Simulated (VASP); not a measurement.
Wanted: the native input for a VASP 6.6.1 run.

```
Task                   : single point
Functional             : RPBE
Potentials or basis    : VASP PAW PBE potentials, release 64 (Cr_pv)
Cutoff                 : 520 eV
k mesh                 : 14 × 14 × 8
Occupations            : fermi-dirac, width 0.1 eV
Spin                   : no spin polarisation
Dipole correction      : no
Further INCAR settings : ALGO = Normal; EDIFF = 1e-06; NBANDS = 19
```

The structure of Cr lies in POSCAR:

```
Cr
1.0
    2.5069034938      0.0000000000      0.0000000000
   -1.2534517469      2.1710421105      0.0000000000
    0.0000000000      0.0000000000      4.4782219299
Cr
2
Direct
    0.3333333333      0.6666666667      0.2500000000
    0.6666666667      0.3333333333      0.7500000000
```

The input as run:

INCAR

```
SYSTEM = Cr
PREC = Accurate ; ENCUT = 520
EDIFF = 1E-6 ; ISMEAR = -1
SIGMA = 0.1 ; LREAL = .False.
LASPH = .True. ; NELM = 100
ALGO = Normal ; ISIF = 2
LWAVE = .False. ; LCHARG = .True.
GGA = RP ; LELF = .True.
LVHAR = .True. ; NBANDS = 19
```

KPOINTS

```
Automatic mesh
0
Gamma
  14 14 8
  0 0 0
```

Potentials or basis: VASP PAW PBE potentials, release 64 (Cr_pv).

Run with:

```sh
$ cat potpaw_PBE.64/Cr_pv/POTCAR > POTCAR
$ mpirun -np 1 vasp_std > vasp.out
```

It gave:

```yaml
Pressure: -0.3 GPa
Band_gap_on_the_k_mesh: zero (band 12 reaches 11.13 eV, above the bottom of band 13 at 9.88 eV)
```

Caveat: the PAW data sets were made with another functional, which shifts forces and pressure a little; the run has no spin polarisation.

It took 36 s on 1 thread of Intel(R) Xeon(R) Platinum 8375C CPU @ 2.90GHz (Ice Lake), on a shared host, peak memory 0.17 GiB.
